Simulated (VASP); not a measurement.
**Ge2Sb2Te5: single point with PBE**

Crystal: Ge2Sb2Te5.

```xyz
9
Lattice="4.1895 0.0000 0.0000 -2.0947 3.6282 0.0000 0.0000 0.0000 16.7391" Properties=species:S:1:pos:R:3 pbc="T T T"
Ge    0.0000    0.0000    5.5460
Ge    0.0000    0.0000   11.1931
Sb    0.0000    2.4188    1.8764
Sb    2.0947    1.2094   14.8627
Te    0.0000    0.0000    0.0000
Te    0.0000    2.4188   13.2479
Te    2.0947    1.2094    3.4912
Te    0.0000    2.4188    6.8564
Te    2.0947    1.2094    9.8827
```

```yaml
Program: VASP 6.6.1
Task: single point
Functional: PBE
Potentials_or_basis: VASP PAW PBE potentials, release 64 (Ge_d, Sb, Te)
Cutoff: 520 eV
k_mesh: 12 × 12 × 2
Occupations: gaussian, width 0.03 eV
Spin: no spin polarisation
```

```json
{"Pressure": "6.5 GPa", "Largest force": "0.885 eV/Å", "Band gap on the k mesh": "zero (bands 34 and 35 overlap by 0.07 eV)"}
```

Forces on the atoms (eV/Å):
```
Ge   0.000  0.000 -0.531
Ge   0.000  0.000  0.531
Sb   0.000  0.000 -0.314
Sb   0.000  0.000  0.314
Te   0.000  0.000  0.000
Te   0.000  0.000 -0.885
Te   0.000  0.000  0.885
Te   0.000  0.000  0.839
Te   0.000  0.000 -0.839
```

Stress tensor (GPa, compression positive):
```
6.03 0.00 0.00
0.00 6.03 0.00
0.00 0.00 7.51
```

Levels at points of the mesh, in eV from the Fermi level:
```csv
k point,band 30,band 31,band 32,band 33,band 34,band 35,band 36,band 37,band 38,band 39
"(0.00, 0.00, 0.00)",-1.71,-1.71,-1.27,-1.10,-0.23,-0.04,-0.04,0.29,1.04,1.04
"(0.50, 0.00, 0.00)",-2.72,-1.96,-1.96,-1.24,-0.92,0.53,0.83,0.84,1.57,1.59
"(0.00, 0.00, 0.50)",-1.76,-1.62,-1.49,-1.06,-0.23,-0.01,-0.01,0.29,0.93,0.93
"(0.50, 0.00, 0.50)",-2.60,-2.19,-1.85,-1.77,-0.52,0.13,0.68,1.50,1.59,1.72
```

Run time: 13 min on 1 thread of AMD EPYC 7R13 Processor (Zen 3), with other jobs on the host, peak memory 0.55 GiB.

Caveat: the cell stands under pressure; spin-orbit coupling is left out, which moves the levels of the heavy elements; this functional lacks dispersion, which binds layers or chains, so the pressure and a relaxed spacing across them are unreliable.
